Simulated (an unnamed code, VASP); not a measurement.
**CsI: VASP beside the unnamed code**

File INCAR:

```
SYSTEM = CsI
ALGO = Normal ; EDIFF = 1E-6
ENCUT = 500 ; GGA = RE
GGA_COMPAT = .FALSE. ; ISIF = 2
ISMEAR = -1 ; IVDW = 13
LASPH = .TRUE. ; LCHARG = .TRUE.
LELF = .TRUE. ; LREAL = .FALSE.
LVHAR = .TRUE. ; LWAVE = .FALSE.
NBANDS = 15 ; NELM = 120
PREC = Accurate ; SIGMA = 0.05
```

KPOINTS

```
k-points
0
G
  6 6 6
  0 0 0
```

The input POSCAR:

```
CsI
1.0
    4.5049802719      0.0000000000      0.0000000000
    0.0000000000      4.5049802719      0.0000000000
    0.0000000000      0.0000000000      4.5049802719
Cs I
1 1
Direct
    0.0000000000      0.0000000000      0.0000000000
    0.5000000000      0.5000000000      0.5000000000
```

Contents of input.yaml:

```yaml
crystal:
  lattice:
    - [4.5049802719, 0.0, 0.0]
    - [0.0, 4.5049802719, 0.0]
    - [0.0, 0.0, 4.5049802719]
  atoms:
    - { symbol: Cs, position: [0.0, 0.0, 0.0] }
    - { symbol: I, position: [0.5, 0.5, 0.5] }
hamiltonian:
  xc: revpbe
  pseudopotentials: { kind: paw }
  dispersion: d4
kpoints:
  mp_grid: { grid: [6, 6, 6] }
scf:
  occupations: { method: fermi_dirac, width: 0.05 }
output:
  forces: true
  stress: true
  eigenvalues: true
  write_density: true
  write_potential: true
  elf: true
  volumetric_format: npy
```

Alike in both runs: task single point; functional revPBE; dispersion D4; k mesh 6 × 6 × 6; occupations fermi-dirac, width 0.05 eV; no spin polarisation.

|  | VASP | unnamed code |
| --- | --- | --- |
| version | VASP 6.6.1 | unnamed code |
| potentials or method | VASP PAW PBE potentials, release 64 (Cs_sv, I) | unnamed-code PAW |
| plane-wave cutoff (eV) | 500 | 420 |
| valence electrons in the cell | 16 | 26 |

The unnamed code gave:

```
gap on the k mesh at the Fermi level (eV) : 4.25
least direct gap on the mesh (eV)         : 4.33
pressure (GPa)                            : 1.3
```

**Question.** What did VASP give for the same quantities?

**Answer.** gap on the k mesh at the Fermi level (eV): 4.23; least direct gap on the mesh (eV): 4.31; pressure (GPa): 1.4.

VASP's potentials were made for PBE, not for revPBE. VASP's potentials hold 16 valence electrons a cell and the unnamed code's 26, so a difference there can come from the potentials and not from the codes.

Neither program's run includes spin-orbit coupling.

How long it took:

|  | VASP | unnamed code |
| --- | --- | --- |
| wall time | not given | 1.3 s |
| run on | 1 core | 2 threads |
| processor | Intel Xeon 6975P-C (Granite Rapids) | Arm Neoverse V2 |
| launch command | `mpirun -np 1 vasp_std > vasp.out` | `dft run input.yaml --threads 2 --pin off --max-ram 5120MiB --backend cpu --events-out ev --progress --plain --runs-dir out` |

Each run was timed once on a shared host, so it is rough. A time includes anything else that the run computed. The unnamed code was a development build.
